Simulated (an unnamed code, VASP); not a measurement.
Ta2N in VASP and in the unnamed code

Contents of INCAR:

```
PREC     = Accurate       # precision mode
ENCUT    = 520            # plane-wave cutoff, eV
EDIFF    = 1E-7           # SCF threshold, eV
ISMEAR   = 0              # smearing method
SIGMA    = 0.15           # smearing width, eV
LREAL    = False          # projectors in reciprocal space
LASPH    = True           # aspherical terms in the spheres
NELM     = 80             # most SCF steps
ALGO     = Normal         # electronic algorithm
ISIF     = 2              # what is computed and relaxed
LWAVE    = False          # write WAVECAR
LCHARG   = False          # write CHGCAR
GGA      = CA             # functional
NBANDS   = 20             # bands
```

Contents of KPOINTS:

```
Automatic mesh
0
Gamma
  15 15 8
```

POSCAR

```
Ta2N
1.0
    3.0618406011     -0.1428348640      0.0000000000
   -1.6546189214      2.7230491749      0.0000000000
    0.0000000000      0.0000000000      4.4520612878
Ta N
2 1
Direct
    0.6666666667      0.3333333333      0.7466885012
    0.3333333333      0.6666666667      0.2533114988
    0.0000000000      0.0000000000      0.0000000000
```

Input for the unnamed code:

```yaml
crystal:
  lattice:
    - [3.0618406011, -0.142834864, 0.0]
    - [-1.6546189214, 2.7230491749, 0.0]
    - [0.0, 0.0, 4.4520612878]
  atoms:
    - { symbol: Ta, position: [0.6666666667, 0.3333333333, 0.7466885012] }
    - { symbol: Ta, position: [0.3333333333, 0.6666666667, 0.2533114988] }
    - { symbol: "N", position: [0.0, 0.0, 0.0] }
basis:
  ecutwfc: 520.0
kpoints:
  mp_grid: { grid: [15, 15, 8] }
hamiltonian:
  xc: lda
  pseudopotentials: { kind: paw, paw: { folder: soft_1 } }
scf:
  occupations: { method: gaussian, width: 0.15 }
output:
  forces: true
  stress: true
  eigenvalues: true
  write_density: true
  write_potential: true
  elf: true
  volumetric_format: npy
```

Change from the starting cell: engineering shear strain xy -0.0933, normal strain along z -0.0700.

Alike in both runs: task single point; functional LDA; k mesh 15 × 15 × 8; occupations gaussian, width 0.15 eV; no spin polarisation.

|  | VASP | unnamed code |
| --- | --- | --- |
| version | VASP 6.6.1 | unnamed code |
| potentials or method | VASP PAW LDA potentials, release 64 (Ta_pv, N) | scalar-relativistic, plane waves, PAW |
| plane-wave cutoff (eV) | 520 | 520 |
| valence electrons in the cell | 27 | 31 |

|  | VASP | unnamed code | unnamed code less VASP |
| --- | --- | --- | --- |
| gap on the k mesh at the Fermi level (eV) | none | none | - |
| pressure (GPa) | 32.3 | 30.2 | -2.12 |
| traceless stress, the component that is largest in VASP (GPa) | 19.35 | 19.18 | -0.172 |
| rms of the force components (eV/Å) | 0.126 | 0.097 | -0.0287 |

The unnamed code warns that its potentials were made for another functional, while VASP's fit it. LDA's correlation is that of Perdew and Zunger in VASP and of Perdew and Wang (1992) in the unnamed code. Atom by atom the forces differ by 0.032 eV/Å (rms over components). A gap of «none» marks a metal or a gap that the smearing closes. Both programs put the cell under a high pressure, so it lies far from rest at this level. VASP's potentials hold 27 valence electrons a cell and the unnamed code's 31, so a difference there can come from the potentials and not from the codes.

Neither program's run includes spin-orbit coupling.

Cost of the runs:

|  | VASP | unnamed code |
| --- | --- | --- |
| wall time | not given | 50 s |
| run on | 1 core | 2 threads |
| processor | Intel Xeon 8259CL | Arm Neoverse N1 |
| launch command | `mpirun -np 1 vasp_std > vasp.out` | `dft run input.yaml --threads 2 --pin off --max-ram 4096MiB --backend cpu --events-out ev --progress --plain --runs-dir out` |

Each run was timed once on a host shared with other jobs, which can slow it. A time includes anything else that the run computed. The unnamed code was a development build.
